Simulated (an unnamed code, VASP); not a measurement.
**One calculation of SnP4, two programs**

Contents of INCAR:

```
  PREC = Accurate
  ENCUT = 600
  EDIFF = 1E-6
  ISMEAR = 0
  SIGMA = 0.1
  LREAL = F
  LASPH = T
  NELM = 60
  ALGO = Normal
  ISIF = 3
  LWAVE = F
  LCHARG = F
  GGA = PE
  IBRION = 2
  NSW = 90
  EDIFFG = -0.04
```

KPOINTS

```
regular mesh
0
Gamma
  4 4 4
```

File POSCAR:

```
SnP4
1.0
    4.7922037800      0.0000000000      0.0000000000
    0.0000000000      4.7922037800      0.0000000000
    0.0000000000      0.0000000000      4.7922037800
Sn P
1 4
Direct
    0.5000000000      0.5000000000      0.5000000000
    0.0000000000      0.5000000000      0.5000000000
    0.5000000000      0.0000000000      0.5000000000
    0.5000000000      0.5000000000      0.0000000000
    0.0000000000      0.0000000000      0.0000000000
```

Input for the unnamed code:

```yaml
crystal:
  lattice:
    - [4.79220378, 0.0, 0.0]
    - [0.0, 4.79220378, 0.0]
    - [0.0, 0.0, 4.79220378]
  atoms:
    - { symbol: Sn, position: [0.5, 0.5, 0.5] }
    - { symbol: P, position: [0.0, 0.5, 0.5] }
    - { symbol: P, position: [0.5, 0.0, 0.5] }
    - { symbol: P, position: [0.5, 0.5, 0.0] }
    - { symbol: P, position: [0.0, 0.0, 0.0] }
basis:
  ecutwfc: 420
kpoints:
  mp_grid: { grid: [4, 4, 4] }
hamiltonian:
  xc: pbe
scf:
  occupations: { method: gaussian, width: 0.1 }
  lower_state_search: "off"
output:
  forces: true
  stress: true
  eigenvalues: true
relax:
  adjacent_minimum: "off"
  f_tol: 0.04
  max_steps: 70
  cell: { stress_tol: 0.4 }
```

Alike in both runs: task relaxation of cell and atoms; functional PBE; k mesh 4 × 4 × 4; occupations gaussian, width 0.1 eV; no spin polarisation.

|  | VASP | unnamed code |
| --- | --- | --- |
| version | VASP 6.6.1 | unnamed code |
| potentials or method | VASP PAW PBE potentials, release 64 (Sn_d, P) | scalar-relativistic, plane waves, PAW |
| plane-wave cutoff (eV) | 600 | 420 |
| valence electrons in the cell | 34 | 34 |

|  | VASP | unnamed code | unnamed code less VASP |
| --- | --- | --- | --- |
| gap on the k mesh at the Fermi level, each at its own relaxed structure (eV) | none | none | - |
| relaxed volume (Å³/atom) | 24.45 | 24.43 | -0.024 |
| relaxed length of the cell vector where the two differ most in proportion (Å) | 4.963 | 4.962 | -0.0016 |

A gap of «none» marks a metal or a gap that the smearing closes.

Run times:

|  | unnamed code | VASP |
| --- | --- | --- |
| wall time | 20 s | not given |
| run on | 1 thread | 1 core |
| processor | Intel Xeon at 2.5 GHz (Skylake/Cascade Lake) | Intel Xeon 6975P-C (Granite Rapids) |
| launch command | `dft run input.yaml --threads 1 --pin off --max-ram 2560MiB --backend cpu --events-out ev --progress --plain --runs-dir out` | `mpirun -np 1 vasp_std > vasp.out` |

Each run was timed once on a shared host, so it is rough. The unnamed code's time covers its whole relaxation, of 4 steps. The unnamed code was a development build. These times show the scale of the cost.
